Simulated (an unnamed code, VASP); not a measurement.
# Si3Ge: VASP beside the unnamed code

```xyz
4
Lattice="3.5797 0.0000 0.0000 0.0000 3.5797 0.0000 0.0000 0.0000 5.0625" Properties=species:S:1:pos:R:3 pbc="T T T"
Si    0.0000    1.7899    3.7969
Si    1.7899    0.0000    1.2656
Si    1.7899    1.7899    2.5312
Ge    0.0000    0.0000    0.0000
```

Alike in both runs: task relaxation of cell and atoms; functional PBE; k mesh 6 × 6 × 4; occupations gaussian, width 0.1 eV; no spin polarisation.

```csv
,VASP,unnamed code
version,VASP 6.6.1,unnamed code
potentials or method,"VASP PAW PBE potentials, release 64 (Si, Ge_d), cutoff 500 eV","scalar-relativistic, plane waves, PAW"
valence electrons in the cell,26,26
```

|  | VASP | unnamed code | unnamed code less VASP |
| --- | --- | --- | --- |
| gap on the k mesh at the Fermi level, each at its own relaxed structure (eV) | 0.39 | 0.39 | -0.001 |
| relaxed volume (Å³/atom) | 21.18 | 21.17 | -0.010 |
| relaxed cell length with the largest relative difference (Å) | 5.523 | 5.521 | -0.0011 |

Noted on VASP's run: the volume moved by over 15 %.

How long it took:

- unnamed code: 44 s of wall time on 1 thread of an Intel Xeon at 2.7 GHz, started by `dft run input.yaml --threads 1 --pin off --max-ram 2560MiB --backend cpu --events-out ev --progress --plain --runs-dir out`.

Each run was timed once on a host shared with other jobs, which can slow it. The unnamed code's time covers its whole relaxation, of 8 steps. The unnamed code was a development build.
